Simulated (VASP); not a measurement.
Set up this calculation in VASP 6.6.1, as the native input.

```
Task                   : single point
Functional             : PBE
Potentials or basis    : VASP PAW PBE potentials, release 64 (Mg, S)
Cutoff                 : 600 eV
k mesh                 : 4 × 4 × 4
Occupations            : gaussian, width 0.2 eV
Spin                   : no spin polarisation
Dipole correction      : no
Further INCAR settings : ALGO = Normal; EDIFF = 1e-06; NBANDS = 15
```

The structure of Mg4S lies in POSCAR:

```
Mg4S
1.0
    4.2565541183      0.0000000000      0.0000000000
    0.0000000000      4.2565541183      0.0000000000
    0.0000000000      0.0000000000      6.6335665956
Mg S
4 1
Direct
    0.0000000000      0.5000000000      0.7256516819
    0.5000000000      0.0000000000      0.7256516819
    0.0000000000      0.5000000000      0.2743483181
    0.5000000000      0.0000000000      0.2743483181
    0.0000000000      0.0000000000      0.0000000000
```

The cell was generated, and may not be a known phase.

These files were run (other wordings do the same):

INCAR

```
SYSTEM = Mg4S
  PREC = Accurate
  ENCUT = 600
  EDIFF = 1E-6
  ISMEAR = 0
  SIGMA = 0.2
  LREAL = .False.
  LASPH = .True.
  NELM = 120
  ALGO = Normal
  ISIF = 2
  LWAVE = .False.
  LCHARG = .False.
  GGA = PE
  NBANDS = 15
  GGA_COMPAT = .False.
```

KPOINTS

```
Automatic mesh
0
Gamma
  4 4 4
  0 0 0
```

Potentials or basis: VASP PAW PBE potentials, release 64 (Mg, S).

Run with:

```sh
$ cat potpaw_PBE.64/Mg/POTCAR potpaw_PBE.64/S/POTCAR > POTCAR
$ mpirun -np 1 vasp_std > vasp.out
```

Results of the run:

* Pressure: -0.2 GPa
* Largest force: 0.026 eV/Å
* Band gap on the k mesh: zero (bands 7 and 8 overlap by 2.62 eV)

Caveat: the k points lie up to 0.37 Å⁻¹ apart, too coarse for converged energies and pressures of a metal.

Run time: 40 s on 1 thread of Intel(R) Xeon(R) Processor (Emerald Rapids) (shared host), peak memory 0.25 GiB.
